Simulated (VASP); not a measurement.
# IrSe (F-43m) in VASP: single point with PBE

Aim: the single point of IrSe with PBE.

Everything below comes from runs of VASP 6.6.1. Logs are shortened: lines on timing, memory, paths and dates and some standing lists are left out, and cuts for length are marked.

### Step 1. The cell of the first run

Symmetry: F-43m, No. 216, cubic system. Conventional cell: a = 5.774 Å, b = 5.774 Å, c = 5.774 Å, α = 90.00°, β = 90.00°, γ = 90.00°. Within 3.3 Å of Ir (site symmetry -43m) lie 4 Se at 2.50 Å. Within 3.3 Å of Se (site symmetry -43m) lie 4 Ir at 2.50 Å.

### Step 2. Single point, PBE

File INCAR:

```
  PREC = Accurate
  ENCUT = 500
  EDIFF = 1E-6
  ISMEAR = 0
  SIGMA = 0.05
  LREAL = F
  LASPH = T
  NELM = 120
  ALGO = Normal
  ISIF = 2
  LWAVE = F
  LCHARG = F
  GGA = PE
  NBANDS = 14
  GGA_COMPAT = F
```

File KPOINTS:

```
Automatic mesh
0
Gamma
  10 10 10
```

File POSCAR:

```
IrSe
1.0
    0.0000000000      2.8872132262      2.8872132262
    2.8872132262      0.0000000000      2.8872132262
    2.8872132262      2.8872132262      0.0000000000
Ir Se
1 1
Direct
    0.0000000000      0.0000000000      0.0000000000
    0.2500000000      0.2500000000      0.2500000000
```

Potentials or basis: VASP PAW PBE potentials, release 64 (Ir, Se).

Run with:

```sh
cat potpaw_PBE.64/Ir/POTCAR potpaw_PBE.64/Se/POTCAR > POTCAR
mpirun -np 1 vasp_std > vasp.out
```

OUTCAR:

```text
PREC = Accurate
   ENCUT = 500
   EDIFF = 1E-6
   ISMEAR = 0
   LREAL = F
   LASPH = T
   NELM = 120
   ISIF = 2
   GGA = PE

 ion  position               nearest neighbor table
   1  0.000  0.000  0.000-   2 2.50   2 2.50   2 2.50   2 2.50
   2  0.250  0.250  0.250-   1 2.50   1 2.50   1 2.50   1 2.50

  LATTYP: Found a face centered cubic cell.
 ALAT       =     5.7744264524

  Lattice vectors:

 A1 = (   0.0000000000,   2.8872132262,   2.8872132262)
 A2 = (   2.8872132262,   0.0000000000,   2.8872132262)
 A3 = (   2.8872132262,   2.8872132262,   0.0000000000)

Analysis of symmetry for initial positions (statically):
=====================================================================
 Subroutine PRICEL returns:
 Original cell was already a primitive cell.

 Routine SETGRP: Setting up the symmetry group for a
 face centered cubic supercell.

 Subroutine GETGRP returns: Found 24 space group operations
 (whereof 24 operations were pure point group operations)
 out of a pool of 48 trial point group operations.

The static configuration has the point symmetry T_d .

Analysis of symmetry for dynamics (positions and initial velocities):
=====================================================================
 Subroutine PRICEL returns:
 Original cell was already a primitive cell.

 Routine SETGRP: Setting up the symmetry group for a
 face centered cubic supercell.

 Subroutine GETGRP returns: Found 24 space group operations
 (whereof 24 operations were pure point group operations)
 out of a pool of 48 trial point group operations.

The dynamic configuration has the point symmetry T_d .

 Subroutine INISYM returns: Found 24 space group operations
 (whereof 24 operations are pure point group operations),
 and found     1 'primitive' translations

----------------------------------------------------------------------------------------

                                     Primitive cell

  volume of cell :      48.1356

  direct lattice vectors                    reciprocal lattice vectors
     0.000000000  2.887213226  2.887213226    -0.173177372  0.173177372  0.173177372
     2.887213226  0.000000000  2.887213226     0.173177372 -0.173177372  0.173177372
     2.887213226  2.887213226  0.000000000     0.173177372  0.173177372 -0.173177372

  length of vectors
     4.083136102  4.083136102  4.083136102     0.299952008  0.299952008  0.299952008

  position of ions in fractional coordinates (direct lattice)
     0.000000000  0.000000000  0.000000000
     0.250000000  0.250000000  0.250000000

  ion indices of the primitive-cell ions
   primitive index   ion index
                 1           1
                 2           2
[... 86 lines left out ...]
   EFERMI =   0.00;   METHOD = LEGACY
   ISMEAR =     0;   SIGMA  =   0.05  broadening in eV -4-tet -1-fermi 0-gaus
   EFERMI_NEDOS =   21; number of points for ismear=-14 and -15
   IALGO  =     38    algorithm
   IMIX   =      4    mixing-type and parameters
     AMIX     =   0.40;   BMIX     =  1.00
     AMIX_MAG =   1.60;   BMIX_MAG =  1.00
  volume/ion in A,a.u.               =      24.07       162.42
  Fermi-wavevector in a.u.,A,eV,Ry     =   1.109898  2.097403 16.760657  1.231874
  Thomas-Fermi vector in A             =   2.246443
   LORBIT       =      0    0 simple, 1 ext, 2 COOP (PROOUT), +10 PAW based schemes
   GGA     = PE    functional components
   LHFCALC =     F    Hartree Fock is set to
   AEXX    =    0.0000 exact exchange contribution
   IVDW    =     0    specifies the selected vdW correction
   LEPSILON=     F    determine dielectric tensor
   LRPA    =     F    only Hartree local field effects (RPA)
 non-spin polarized calculation
 Gauss-broadening in eV      SIGMA  =   0.05
  energy-cutoff  :      500.00
  volume of cell :       48.14
 maximum number of plane-waves:      1243
 NGX is ok and might be reduce to    30

 number of electron      14.9999999 magnetization

 Free energy of the ion-electron system (eV)
  ---------------------------------------------------
  ext. energy  EPLUGINS =         0.00000000
  ---------------------------------------------------
  free energy    TOTEN  =       -11.60242782 eV

  energy without entropy =      -11.59942723  energy(sigma->0) =      -11.60092752

 E-fermi :   4.1493     XC(G=0):  -9.9340

 val. band max:        4.1319923012   @ k =   0.5000   0.4000   0.1000
 cond. band min:       4.1545410006   @ k =   0.3000   0.2000   0.0000
 fundamental gap:      0.0225486994
 Fermi energy:         4.1492801846

 k-point     1 :       0.0000    0.0000    0.0000
  band No.  band energies     occupation
      1     -10.6421      2.00000
      2      -1.0358      2.00000
      3      -1.0358      2.00000
      4      -1.0358      2.00000
      5       2.1129      2.00000
      6       2.1129      2.00000
      7       4.6405      0.00000
      8       6.7516      0.00000
      9       6.7516      0.00000
     10       6.7516      0.00000
     11      10.7441      0.00000
     12      10.7441      0.00000
     13      10.7441      0.00000
     14      14.9875      0.00000
[... 377 lines left out ...]
      1      -9.9841      2.00000
      2      -2.0145      2.00000
      3      -0.4317      2.00000
      4      -0.3784      2.00000
      5       1.6785      2.00000
      6       2.4608      2.00000
      7       3.1972      2.00000
      8       4.1041      1.79918
      9       4.2241      0.03422
     10       8.4787      0.00000
     11       9.3616      0.00000
     12      12.6180      0.00000
     13      13.6944      0.00000
     14      14.5640      0.00000

 [... further k-points ...]

------------------------ aborting loop because EDIFF is reached ----------------------------------------

  FORCE on cell =-STRESS in cart. coord.  units (eV):
  Direction    XX          YY          ZZ          XY          YZ          ZX
  --------------------------------------------------------------------------------------
  -------------------------------------------------------------------------------------
  Total       -3.0566191     -3.0566191     -3.0566191      0.0000000     -0.0000000     -0.0000000
  in kB     -101.7384995   -101.7384995   -101.7384995      0.0000000     -0.0000000     -0.0000000
  external PRESSURE =    -101.7384995 kB  Pullay stress =       0.0000000 kB

 VOLUME and BASIS-vectors are now :
 -----------------------------------------------------------------------------
  energy-cutoff  :      500.00
  volume of cell :       48.14
      direct lattice vectors                 reciprocal lattice vectors
     0.000000000  2.887213226  2.887213226    -0.173177372  0.173177372  0.173177372
     2.887213226  0.000000000  2.887213226     0.173177372 -0.173177372  0.173177372
     2.887213226  2.887213226  0.000000000     0.173177372  0.173177372 -0.173177372

 POSITION                                       TOTAL-FORCE (eV/Angst)
 -----------------------------------------------------------------------------------
      0.00000      0.00000      0.00000        -0.000000     -0.000000     -0.000000
      1.44361      1.44361      1.44361         0.000000      0.000000      0.000000
 -----------------------------------------------------------------------------------
    total drift:                                0.000000      0.000000     -0.000000

  FREE ENERGIE OF THE ION-ELECTRON SYSTEM (eV)
  ---------------------------------------------------
  free  energy   TOTEN  =       -11.6024278187 eV

  energy  without entropy=      -11.5994272305  energy(sigma->0) =      -11.60092752
```

OSZICAR:

```text
N       E                     dE             d eps       ncg     rms          rms(c)
DAV:   1     0.906741119724E+02    0.90674E+02   -0.59346E+03  1340   0.871E+02
DAV:   2    -0.650787473319E+01   -0.97182E+02   -0.83435E+02  1322   0.218E+02
DAV:   3    -0.117365051322E+02   -0.52286E+01   -0.51085E+01  1730   0.552E+01
DAV:   4    -0.117972027234E+02   -0.60698E-01   -0.60662E-01  1478   0.657E+00
DAV:   5    -0.117981426922E+02   -0.93997E-03   -0.93994E-03  1802   0.789E-01    0.883E+00
DAV:   6    -0.116394551736E+02    0.15869E+00   -0.66851E-01  1652   0.929E+00    0.456E+00
DAV:   7    -0.116110235544E+02    0.28432E-01   -0.79275E-02  1632   0.307E+00    0.264E+00
DAV:   8    -0.116025392779E+02    0.84843E-02   -0.27016E-02  1586   0.168E+00    0.271E-01
DAV:   9    -0.116023799380E+02    0.15934E-03   -0.14307E-03  1544   0.246E-01    0.795E-02
DAV:  10    -0.116024081317E+02   -0.28194E-04   -0.18605E-04  1670   0.160E-01    0.281E-02
DAV:  11    -0.116024280796E+02   -0.19948E-04   -0.19167E-05  1430   0.398E-02    0.109E-02
DAV:  12    -0.116024278187E+02    0.26099E-06   -0.10669E-06  1340   0.920E-03
   1 F= -.11602428E+02 E0= -.11600928E+02  d E =-.300059E-02
```

Run time: 42 s. Hardware: 1 thread of Intel Xeon (Emerald Rapids), shared host; peak memory 0.19 GiB.

Results:

```yaml
Free_energy: -11.6024 eV
Pressure: -10.2 GPa
Band_gap_on_the_k_mesh: zero (an odd number of electrons rules out a gap without spin polarisation)
```

Caveat: the cell stands under tension; spin-orbit coupling is left out, which moves the levels of the heavy elements; an odd number of electrons without spin polarisation forces a metal; a magnetic or distorted state may lie lower.

The gap in the log of VASP goes by the Fermi energy; the results here count the filled bands.